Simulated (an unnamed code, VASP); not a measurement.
## Tl: VASP beside the unnamed code

File INCAR:

```
  ALGO = Fast
  EDIFF = 1E-6
  ENCUT = 520
  GGA = PE
  ISIF = 2
  ISMEAR = 0
  LASPH = True
  LCHARG = True
  LELF = True
  LREAL = False
  LVHAR = True
  LWAVE = False
  NBANDS = 20
  NELM = 100
  PREC = Accurate
  SIGMA = 0.15
```

The input KPOINTS:

```
k-points
0
Gamma
  18 18 10
```

POSCAR

```
Tl
1.0
    3.3695983976      0.0000000000      0.0000000000
   -1.6847991988      2.9181578129      0.0000000000
    0.0000000000      0.0000000000      5.6631250000
Tl
2
Direct
    0.3333333333      0.6666666667      0.2500000000
    0.6666666667      0.3333333333      0.7500000000
```

Input for the unnamed code:

```yaml
crystal:
  lattice:
    - [3.3695983976, 0.0, 0.0]
    - [-1.6847991988, 2.9181578129, 0.0]
    - [0.0, 0.0, 5.663125]
  atoms:
    - { symbol: Tl, position: [0.3333333333, 0.6666666667, 0.25] }
    - { symbol: Tl, position: [0.6666666667, 0.3333333333, 0.75] }
basis:
  ecutwfc: 420
kpoints:
  mp_grid: { grid: [18, 18, 10] }
hamiltonian:
  xc: pbe
scf:
  occupations: { method: gaussian, width: 0.15 }
output:
  forces: true
  stress: true
  eigenvalues: true
```

Change from the starting cell: strain -0.025 along x and y, +0.025 along z, atoms carried along.

Alike in both runs: task single point; functional PBE; k mesh 18 × 18 × 10; occupations gaussian, width 0.15 eV; no spin polarisation.

```csv
,VASP,unnamed code
version,VASP 6.6.1,unnamed code
potentials or method,"VASP PAW PBE potentials, release 64 (Tl_d)","scalar-relativistic, plane waves, PAW"
plane-wave cutoff (eV),520,420
valence electrons in the cell,26,26
```

The unnamed code gave:

- gap on the k mesh at the Fermi level (eV): none
- pressure (GPa): 4.4
- traceless stress, the component that is largest in VASP (GPa): -1.13

Q: Which values does VASP return?

A: gap on the k mesh at the Fermi level (eV): none; pressure (GPa): 4.3; traceless stress, the component that is largest in VASP (GPa): -1.14.

A gap of «none» marks a metal or a gap that the smearing closes. With one functional, cell and mesh, what is left measures potentials, basis and numerics.

Neither program's run includes spin-orbit coupling.

Run times:

|  | VASP | unnamed code |
| --- | --- | --- |
| wall time | not given | 14 s |
| run on | 1 core | 1 thread |
| processor | Intel Xeon 6975P-C (Granite Rapids) | Intel Xeon Platinum 8259CL (Skylake/Cascade Lake) |
| launch command | `mpirun -np 1 vasp_std > vasp.out` | `dft run input.yaml --threads 1 --pin off --max-ram 2560MiB --backend cpu --events-out ev --progress --plain --runs-dir out` |

Each run was timed once on a shared host, so it is rough. A run may also have computed things that aren't shown. The unnamed code was a development build. These times show the scale of the cost.
